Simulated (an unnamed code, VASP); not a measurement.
## Yb: VASP beside the unnamed code

```
Yb
1.0
     0.00000    2.70603    2.70603
     2.70603    0.00000    2.70603
     2.70603    2.70603    0.00000
Yb
1
Cartesian
  0.0000 0.0000 0.0000
```

Alike in both runs: task single point; functional PBEsol; k mesh 8 × 8 × 8; occupations fermi-dirac, width 0.05 eV; collinear spin.

```csv
,VASP,unnamed code
version,VASP 6.6.1,unnamed code
potentials or method,"VASP PAW PBE potentials, release 64 (Yb)",unnamed-code PAW
plane-wave cutoff (eV),520,420
valence electrons in the cell,24,24
```

|  | VASP | unnamed code | unnamed code less VASP |
| --- | --- | --- | --- |
| gap on the k mesh at the Fermi level (eV) | none | none | - |
| pressure (GPa) | -2.7 | -2.9 | -0.28 |
| net moment per atom (μB) | 0.00 | 0.00 | -0.002 |

VASP's potentials were made for PBE, not for PBEsol. A gap of «none» marks a metal or a gap that the smearing closes. With one functional, cell and mesh, what is left measures potentials, basis and numerics.

Spin-orbit coupling is off throughout.

Run times:

|  | VASP | unnamed code |
| --- | --- | --- |
| wall time | not given | 2.8 s |
| run on | 1 core | 1 thread |
| processor | AMD EPYC 7R43 (Zen 3) | Intel Xeon at 2.3 GHz |
| launch command | `mpirun -np 1 vasp_std > vasp.out` | `dft run input.yaml --threads 1 --pin off --max-ram 3584MiB --backend cpu --events-out ev --progress --plain --runs-dir out` |

Each time is that of a single run on a shared host, so it is rough. A time includes anything else that the run computed. The unnamed code was a development build. These times show the scale of the cost.
